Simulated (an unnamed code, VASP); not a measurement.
**Two plane-wave programs on Si2W**

```
CELL_PARAMETERS angstrom
-1.55019 1.55019 4.26752
1.55019 -1.55019 4.26752
1.55019 1.55019 -4.26752
ATOMIC_POSITIONS crystal
Si 0.30280 0.30280 0.00000
Si 0.69720 0.69720 0.00000
W 0.00000 0.00000 0.00000
```

Alike in both runs: task single point; functional PBE; k mesh 18 × 18 × 18; occupations gaussian, width 0.15 eV; no spin polarisation.

```csv
,VASP,unnamed code
version,VASP 6.6.1,unnamed code
potentials or method,"VASP PAW PBE potentials, release 64 (Si, W_sv)","scalar-relativistic, plane waves, PAW"
plane-wave cutoff (eV),520,420
valence electrons in the cell,22,22
```

|  | VASP | unnamed code | unnamed code less VASP |
| --- | --- | --- | --- |
| gap on the k mesh at the Fermi level (eV) | none | none | - |
| pressure (GPa) | 3.5 | 3.5 | 0.00 |
| traceless stress, the component that is largest in VASP (GPa) | -25.35 | -25.39 | -0.036 |
| rms of the force components (eV/Å) | 1.555 | 1.560 | +0.0049 |

Atom by atom the forces differ by 0.005 eV/Å (rms over components). A gap of «none» marks a metal or a gap that the smearing closes.

Neither program's run includes spin-orbit coupling.

Run times:

- unnamed code: 14 s of wall time on 2 threads of an Arm Neoverse N1, started by `dft run input.yaml --threads 2 --pin off --max-ram 4096MiB --backend cpu --events-out ev --progress --plain --runs-dir out`.

Each run was timed once on a host shared with other jobs, which can slow it. A run may also have computed things that aren't shown. The unnamed code was a development build.
